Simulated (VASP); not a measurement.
TiTe2:

```
CELL_PARAMETERS angstrom
3.94569 0.00000 0.00000
-1.97284 3.41706 0.00000
0.00000 0.00000 6.40334
ATOMIC_POSITIONS crystal
Ti 0.00000 0.00000 0.00000
Te 0.66667 0.33333 0.75316
Te 0.33333 0.66667 0.24684
```

```yaml
Program: VASP 6.6.1
Task: relaxation of cell and atoms
Functional: PBEsol
Potentials_or_basis: VASP PAW PBE potentials, release 64 (Ti_sv, Te)
Cutoff: 600 eV
k_mesh: 12 × 12 × 8
Occupations: gaussian, width 0.1 eV
Spin: no spin polarisation
```

At the start: pressure -2.8 GPa; volume 28.78 Å³/atom.

Task: Where does the relaxation end?

Result: Over 19 steps the energy falls by 70.0 meV/atom and the volume is 25.40 Å³/atom (-11.7 %); space group P-3m1 (No. 164, to 0.1 Å) before and after.

Step by step:
```
step  energy change (eV)  largest force (eV/Å)  pressure (GPa)  volume (Å³)
   1              0.0000                0.3394           -2.76        86.33
   2             -0.1091                0.7654            1.05        80.25
   3             -0.1122                0.8556            1.85        79.17
   4             -0.1885                0.3635            0.58        78.58
   5             -0.1976                0.1373            0.05        78.30
   6             -0.1976                0.1182            0.02        78.27
   7             -0.1997                0.0982           -0.15        78.32
   8             -0.2030                0.0391           -0.68        78.43
   9             -0.2043                0.0580           -0.54        78.17
  10             -0.2067                0.1142           -0.10        77.39
  11             -0.2042                0.2207            0.85        75.83
  12             -0.2070                0.1469            0.18        76.95
  13             -0.2082                0.1168            0.14        76.72
  14             -0.2094                0.0241            0.07        76.03
  15             -0.2095                0.0347            0.11        76.10
  16             -0.2098                0.0076           -0.07        76.29
  17             -0.2098                0.0071           -0.15        76.39
  18             -0.2100                0.0007           -0.05        76.27
  19             -0.2101                0.0051            0.01        76.21
```

Final structure:
```yaml
crystal:
  lattice:
    - [3.69690, 0.00000, 0.00000]
    - [-1.84845, 3.20161, 0.00000]
    - [0.00000, 0.00000, 6.43856]
  atoms:
    - { symbol: Ti, position: [0.00000, 0.00000, 0.00000] }
    - { symbol: Te, position: [0.66667, 0.33333, 0.73230] }
    - { symbol: Te, position: [0.33333, 0.66667, 0.26770] }
```

Caveat: the PAW data sets were made with another functional, which shifts forces and pressure a little; this functional lacks dispersion, which binds layers or chains, so the pressure and a relaxed spacing across them are unreliable.

The PBEsol cell relaxation behind this (3 atoms in its input) took 19 min of wall time on one MPI rank of AMD EPYC 9R45 (Zen 5). Command: `mpirun -np 1 vasp_std > vasp.out`. The host was shared, so the time is rough.
